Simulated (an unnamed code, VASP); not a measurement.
**One calculation of CsI, two programs**

Contents of POSCAR:

```
CsI
1.0
    4.6415775390      0.0000000000      0.0000000000
    0.0000000000      4.6415775390      0.0000000000
    0.0000000000      0.0000000000      4.6415775390
Cs I
1 1
Direct
    0.0000000000      0.0000000000      0.0000000000
    0.5000000000      0.5000000000      0.5000000000
```

File INCAR.step1:

```
PREC = Accurate
ENCUT = 550
ISMEAR = 0
SIGMA = 0.05
LREAL = False
LASPH = True
NELM = 200
LNONCOLLINEAR = True
MAGMOM = 0 0 0 0 0 0
LSORBIT = True
GGA_COMPAT = False
NBANDS = 28
GGA = PE
ALGO = Normal
EDIFF = 1E-5
LWAVE = True
LCHARG = False
```

File INCAR.step2:

```
PREC = Accurate
ENCUT = 550
EDIFF = 1E-6
ISMEAR = 0
SIGMA = 0.05
LREAL = False
LASPH = True
NELM = 200
ALGO = Normal
ISIF = 2
LWAVE = False
LCHARG = False
LNONCOLLINEAR = True
MAGMOM = 0 0 0 0 0 0
LORBIT = 11
LSORBIT = True
GGA_COMPAT = False
LORBMOM = True
METAGGA = R2SCAN
LMIXTAU = True
NBANDS = 28
ISTART = 1
```

Contents of KPOINTS:

```
Automatic mesh
0
Gamma
  4 4 4
```

Input for the unnamed code:

```yaml
crystal:
  lattice:
    - [4.641577539, 0.0, 0.0]
    - [0.0, 4.641577539, 0.0]
    - [0.0, 0.0, 4.641577539]
  atoms:
    - { symbol: Cs, position: [0.0, 0.0, 0.0] }
    - { symbol: I, position: [0.5, 0.5, 0.5] }
basis:
  ecutwfc: 500
  ecutrho_ratio: 4
kpoints:
  mp_grid: { grid: [4, 4, 4] }
hamiltonian:
  xc: r2scan
scf:
  occupations: { method: gaussian, width: 0.05 }
output:
  forces: true
  stress: true
  eigenvalues: true
  populations: true
  topological_invariants: true
magnetization:
  noncollinear: true
  spin_orbit: true
```

Alike in both runs: task single point; functional r2SCAN; k mesh 4 × 4 × 4; occupations gaussian, width 0.05 eV; non-collinear spin, spin-orbit coupling.

|  | VASP | unnamed code |
| --- | --- | --- |
| version | VASP 6.6.1 | unnamed code |
| potentials or method | VASP PAW PBE potentials, release 64 (Cs_sv, I) | plane waves, PAW |
| plane-wave cutoff (eV) | 550 | 500 |
| valence electrons in the cell | 16 | 26 |

|  | VASP | unnamed code | unnamed code less VASP |
| --- | --- | --- | --- |
| pressure (GPa) | -0.2 | -0.2 | -0.03 |

VASP's potentials were made for PBE, not for r2SCAN. VASP's potentials hold 16 valence electrons a cell and the unnamed code's 26, so a difference there can come from the potentials and not from the codes.

Run times:

- unnamed code: 20 s of wall time on 4 threads of an Arm Neoverse V1, started by `dft run input.yaml --threads 4 --pin off --max-ram 9216MiB --backend cpu --events-out ev --progress --plain --runs-dir out`.

Each run was timed once on a shared host, so it is rough. A time includes anything else that the run computed. The unnamed code was a development build. These times show the scale of the cost.
